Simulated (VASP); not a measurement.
# AcAs in VASP: notebook

Runs on AcAs. Level: PBEsol. Tasks: single point, relaxation of shape and atoms at fixed volume.

Program: VASP 6.6.1. These are calculated values, not measurements. Logs are shortened: lines on timing, memory, paths and dates and some standing lists are left out, and cuts for length are marked.

## Step 1: The cell of the first run

The typed cell holds 4 atoms: a = 5.345 Å, b = 5.345 Å, c = 6.329 Å, α = 90.00°, β = 90.00°, γ = 120.00°.

## Step 2: Single point, PBEsol

Input file INCAR:

```
SYSTEM = AcAs
PREC = Accurate
ENCUT = 520
EDIFF = 1E-6
ISMEAR = 0
SIGMA = 0.05
LREAL = .FALSE.
LASPH = .TRUE.
NELM = 100
ALGO = Normal
ISIF = 2
LWAVE = .FALSE.
LCHARG = .TRUE.
GGA = PS
LELF = .TRUE.
LVHAR = .TRUE.
NBANDS = 24
```

Input file KPOINTS:

```
Automatic mesh
0
G
  8 8 6
  0 0 0
```

Input file POSCAR:

```
AcAs
1.0
    5.3451359948      0.0000000001      0.0000000000
   -2.6725679975      4.6290235581      0.0000000000
    0.0000000000      0.0000000000      6.3286800610
Ac As
2 2
Direct
    0.6666666667      0.3333333333      0.0625900023
    0.3333333333      0.6666666667      0.5625900023
    0.6666666667      0.3333333333      0.5626099977
    0.3333333333      0.6666666667      0.0626099977
```

Potentials or basis: VASP PAW PBE potentials, release 64 (Ac, As).

Launch:

```bash
> cat potpaw_PBE.64/Ac/POTCAR potpaw_PBE.64/As/POTCAR > POTCAR
> mpirun -np 1 vasp_std > vasp.out
```

OUTCAR:

```text
SYSTEM = AcAs
   PREC = Accurate
   ENCUT = 520
   EDIFF = 1E-6
   ISMEAR = 0
   LREAL = .FALSE.
   LASPH = .TRUE.
   NELM = 100
   ISIF = 2
   GGA = PS

 ion  position               nearest neighbor table
   1  0.667  0.333  0.063-   4 3.09   4 3.09   4 3.09   3 3.16   3 3.16
   2  0.333  0.667  0.563-   3 3.09   3 3.09   3 3.09   4 3.16   4 3.16
   3  0.667  0.333  0.563-   2 3.09   2 3.09   2 3.09   1 3.16   1 3.16
   4  0.333  0.667  0.063-   1 3.09   1 3.09   1 3.09   2 3.16   2 3.16

  LATTYP: Found a hexagonal cell.
 ALAT       =     5.3451359948
 C/A-ratio  =     1.1840073044

  Lattice vectors:

 A1 = (   5.3451359948,   0.0000000001,   0.0000000000)
 A2 = (  -2.6725679975,   4.6290235581,   0.0000000000)
 A3 = (   0.0000000000,   0.0000000000,   6.3286800610)

Analysis of symmetry for initial positions (statically):
=====================================================================
 Subroutine PRICEL returns:
 Original cell was already a primitive cell.

 Routine SETGRP: Setting up the symmetry group for a
 hexagonal supercell.

 Subroutine GETGRP returns: Found 12 space group operations
 (whereof  6 operations were pure point group operations)
 out of a pool of 24 trial point group operations.

The static configuration has the point symmetry C_3v.
 The point group associated with its full space group is C_6v.

Analysis of symmetry for dynamics (positions and initial velocities):
=====================================================================
 Subroutine PRICEL returns:
 Original cell was already a primitive cell.

 Routine SETGRP: Setting up the symmetry group for a
 hexagonal supercell.

 Subroutine GETGRP returns: Found 12 space group operations
 (whereof  6 operations were pure point group operations)
 out of a pool of 24 trial point group operations.

The dynamic configuration has the point symmetry C_3v.
 The point group associated with its full space group is C_6v.

 Subroutine INISYM returns: Found 12 space group operations
 (whereof  6 operations are pure point group operations),
 and found     1 'primitive' translations

----------------------------------------------------------------------------------------

                                     Primitive cell

  volume of cell :     156.5890

  direct lattice vectors                    reciprocal lattice vectors
     5.345135995  0.000000000  0.000000000     0.187085979  0.108014140  0.000000000
    -2.672567997  4.629023558  0.000000000    -0.000000000  0.216028281  0.000000000
     0.000000000  0.000000000  6.328680061     0.000000000  0.000000000  0.158010832

  length of vectors
     5.345135995  5.345135995  6.328680061     0.216028281  0.216028281  0.158010832

  position of ions in fractional coordinates (direct lattice)
     0.666666667  0.333333333  0.062590002
     0.333333333  0.666666667  0.562590002
     0.666666667  0.333333333  0.562609998
     0.333333333  0.666666667  0.062609998

  ion indices of the primitive-cell ions
   primitive index   ion index
                 1           1
                 2           2
                 3           3
                 4           4

----------------------------------------------------------------------------------------

 KPOINTS: Automatic mesh

Automatic generation of k-mesh.
 Grid dimensions read from file:
 generate k-points for:    8    8    6

 Generating k-lattice:

  Cartesian coordinates                     Fractional coordinates (reciprocal lattice)
     0.023385747  0.013501768  0.000000000     0.125000000  0.000000000  0.000000000
    -0.000000000  0.027003535  0.000000000    -0.000000000  0.125000000  0.000000000
     0.000000000  0.000000000  0.026335139     0.000000000  0.000000000  0.166666667

  Length of vectors
     0.027003535  0.027003535  0.026335139

  Shift w.r.t. Gamma in fractional coordinates (k-lattice)
     0.000000000  0.000000000  0.000000000

 Subroutine IBZKPT returns following result:
 ===========================================

 Found     40 irreducible k-points:

 Following reciprocal coordinates:
            Coordinates               Weight
  0.000000  0.000000  0.000000      1.000000
  0.125000  0.000000  0.000000      6.000000
  0.250000  0.000000  0.000000      6.000000
  0.375000  0.000000  0.000000      6.000000
  0.500000  0.000000  0.000000      3.000000
  0.125000  0.125000  0.000000      6.000000
[... 16 lines left out ...]
  0.250000  0.000000  0.333333     12.000000
  0.375000  0.000000  0.333333     12.000000
 [... further k-points ...]
   k-points           NKPTS =     40   k-points in BZ     NKDIM =     40   number of bands    NBANDS=     24
   number of dos      NEDOS =    301   number of ions     NIONS =      4
   total plane-waves  NPLWV =  76800
   dimension x,y,z NGX =    40 NGY =   40 NGZ =   48
   dimension x,y,z NGXF=    80 NGYF=   80 NGZF=   96
   ions per type =               2   2
   NGX,Y,Z   is equivalent  to a cutoff of  12.44, 12.44, 12.61 a.u.
   NGXF,Y,Z  is equivalent  to a cutoff of  24.88, 24.88, 25.22 a.u.
 SYSTEM =  AcAs
   PREC   = accura    normal or accurate (medium, high low for compatibility)
   ISTART =      0    job   : 0-new  1-cont  2-samecut
   ICHARG =      2    charge: 1-file 2-atom 10-const
   ISPIN  =      1    spin polarized calculation?
   LNONCOLLINEAR =      F non collinear calculations
   LSORBIT =      F    spin-orbit coupling
   LASPH  =      T    aspherical Exc in radial PAW
   ENCUT  =  520.0 eV  38.22 Ry    6.18 a.u.   9.94  9.94 11.77*2*pi/ulx,y,z
   NELM   =    100;   NELMIN=  2; NELMDL= -5     # of ELM steps
   EDIFF  = 0.1E-05   stopping-criterion for ELM
   LREAL  =      F    real-space projection
   EDIFFG = 0.1E-04   stopping-criterion for IOM
   NSW    =      0    number of steps for IOM
   IBRION =     -1    ionic relax: 0-MD 1-quasi-New 2-CG
   NFREE  =      0    steps in history (QN), initial steepest desc. (CG)
   ISIF   =      2    stress and relaxation
   ISYM   =      2    0-nonsym 1-usesym 2-fastsym
   POTIM  = 0.5000    time-step for ionic-motion
   TEBEG  =    0.0;   TEEND  =   0.0 temperature during run
   PSTRESS=    0.0 pullay stress
   NELECT =      32.0000    total number of electrons
   NUPDOWN=      -1.0000    fix difference up-down
   EMIN   =  10.00;   EMAX   =-10.00  energy-range for DOS
[... 5 lines left out ...]
     AMIX     =   0.40;   BMIX     =  1.00
     AMIX_MAG =   1.60;   BMIX_MAG =  1.00
  volume/ion in A,a.u.               =      39.15       264.18
  Fermi-wavevector in a.u.,A,eV,Ry     =   0.964283  1.822230 12.651258  0.929841
  Thomas-Fermi vector in A             =   2.093901
   LORBIT       =      0    0 simple, 1 ext, 2 COOP (PROOUT), +10 PAW based schemes
   GGA     = PS    functional components
   LHFCALC =     F    Hartree Fock is set to
   AEXX    =    0.0000 exact exchange contribution
   IVDW    =     0    specifies the selected vdW correction
   LEPSILON=     F    determine dielectric tensor
   LRPA    =     F    only Hartree local field effects (RPA)
 non-spin polarized calculation
 Gauss-broadening in eV      SIGMA  =   0.05
  energy-cutoff  :      520.00
  volume of cell :      156.59
 maximum number of plane-waves:      4234
 NGX is ok and might be reduce to    40
   NGX = 19   NGY = 19   NGZ = 23

 number of electron      31.9999999 magnetization

 Free energy of the ion-electron system (eV)
  ---------------------------------------------------
  ext. energy  EPLUGINS =         0.00000000
  ---------------------------------------------------
  free energy    TOTEN  =       -23.98025796 eV

  energy without entropy =      -23.98025791  energy(sigma->0) =      -23.98025793

 E-fermi :   3.6933     XC(G=0):  -8.6422

 val. band max:        3.5520111379   @ k =   0.0000   0.0000   0.0000
 cond. band min:       3.8490199314   @ k =   0.3750   0.2500   0.0000
 fundamental gap:      0.2970087935
 Fermi energy:         3.6933443986

 k-point     1 :       0.0000    0.0000    0.0000
  band No.  band energies     occupation
      1     -31.2599      2.00000
      2     -31.2322      2.00000
      3     -11.2925      2.00000
      4     -11.1313      2.00000
      5     -11.1313      2.00000
      6     -10.9581      2.00000
[... 16 lines left out ...]
     23       7.0447      0.00000
     24       8.4147      0.00000

 k-point     2 :       0.1250    0.0000    0.0000
  band No.  band energies     occupation
      1     -31.2588      2.00000
      2     -31.2330      2.00000
      3     -11.2765      2.00000
      4     -11.1582      2.00000
      5     -11.1406      2.00000
      6     -10.9955      2.00000
[... 16 lines left out ...]
     23       7.3335      0.00000
     24       8.0956      0.00000

 k-point     3 :       0.2500    0.0000    0.0000
  band No.  band energies     occupation
      1     -31.2556      2.00000
      2     -31.2350      2.00000
      3     -11.2321      2.00000
      4     -11.2214      2.00000
      5     -11.1619      2.00000
      6     -11.0817      2.00000
[... 16 lines left out ...]
     23       7.7339      0.00000
     24       7.7467      0.00000

 k-point     4 :       0.3750    0.0000    0.0000
  band No.  band energies     occupation
      1     -31.2516      2.00000
      2     -31.2380      2.00000
      3     -11.2823      2.00000
      4     -11.1819      2.00000
      5     -11.1721      2.00000
      6     -11.1625      2.00000
[... 16 lines left out ...]
     23       7.5165      0.00000
     24       7.5388      0.00000

 k-point     5 :       0.5000    0.0000    0.0000
  band No.  band energies     occupation
      1     -31.2492      2.00000
      2     -31.2399      2.00000
      3     -11.3069      2.00000
      4     -11.1945      2.00000
      5     -11.1898      2.00000
      6     -11.1350      2.00000
[... 451 lines left out ...]
 k-point    22 :       0.1250    0.0000    0.3333
  band No.  band energies     occupation
      1     -31.2523      2.00000
      2     -31.2394      2.00000
      3     -11.2865      2.00000
      4     -11.1335      2.00000
      5     -11.0948      2.00000
      6     -11.0578      2.00000
[... 16 lines left out ...]
     23       7.9123      0.00000
     24       7.9984      0.00000

 k-point    23 :       0.2500    0.0000    0.3333
  band No.  band energies     occupation
      1     -31.2505      2.00000
      2     -31.2402      2.00000
      3     -11.3685      2.00000
      4     -11.2636      2.00000
      5     -11.1109      2.00000
      6     -11.0084      2.00000
[... 16 lines left out ...]
     23       7.6354      0.00000
     24       8.0502      0.00000

 k-point    24 :       0.3750    0.0000    0.3333
  band No.  band energies     occupation
      1     -31.2482      2.00000
      2     -31.2414      2.00000
      3     -11.4350      2.00000
      4     -11.3642      2.00000
      5     -11.1263      2.00000
      6     -11.0137      2.00000
[... 16 lines left out ...]
     23       7.6836      0.00000
     24       7.9307      0.00000

 [... further k-points ...]

------------------------ aborting loop because EDIFF is reached ----------------------------------------

  FORCE on cell =-STRESS in cart. coord.  units (eV):
  Direction    XX          YY          ZZ          XY          YZ          ZX
  --------------------------------------------------------------------------------------
  -------------------------------------------------------------------------------------
  Total       -0.2037824     -0.2037824     -0.2330156      0.0000000     -0.0000000      0.0000000
  in kB       -2.0850474     -2.0850474     -2.3841536      0.0000000     -0.0000000      0.0000000
  external PRESSURE =      -2.1847495 kB  Pullay stress =       0.0000000 kB

 VOLUME and BASIS-vectors are now :
 -----------------------------------------------------------------------------
  energy-cutoff  :      520.00
  volume of cell :      156.59
      direct lattice vectors                 reciprocal lattice vectors
     5.345135995  0.000000000  0.000000000     0.187085979  0.108014140  0.000000000
    -2.672567997  4.629023558  0.000000000    -0.000000000  0.216028281  0.000000000
     0.000000000  0.000000000  6.328680061     0.000000000  0.000000000  0.158010832

 POSITION                                       TOTAL-FORCE (eV/Angst)
 -----------------------------------------------------------------------------------
      2.67257      1.54301      0.39611         0.000000     -0.000000      0.000267
     -0.00000      3.08602      3.56045        -0.000000      0.000000      0.000267
      2.67257      1.54301      3.56058         0.000000      0.000000     -0.000267
     -0.00000      3.08602      0.39624         0.000000      0.000000     -0.000267
 -----------------------------------------------------------------------------------
    total drift:                                0.000000     -0.000000      0.000005

  FREE ENERGIE OF THE ION-ELECTRON SYSTEM (eV)
  ---------------------------------------------------
  free  energy   TOTEN  =       -23.9802579571 eV

  energy  without entropy=      -23.9802579051  energy(sigma->0) =      -23.98025793
```

It took 2.4 min on 1 thread of Intel Xeon Platinum 8375C at 2.90GHz (Ice Lake), shared host; peak memory 0.37 GiB.

What came out:

| Quantity | Value |
| --- | --- |
| Free energy | -23.9803 eV |
| Pressure | -0.2 GPa |
| Band gap on the k mesh | 0.30 eV (least direct gap 0.51 eV) |

Caveat: the PAW data sets were made with another functional, which shifts forces and pressure a little; spin-orbit coupling is left out, which moves the levels of the heavy elements. A k mesh can miss the band edges.

(Continued in part 2 of 2.)
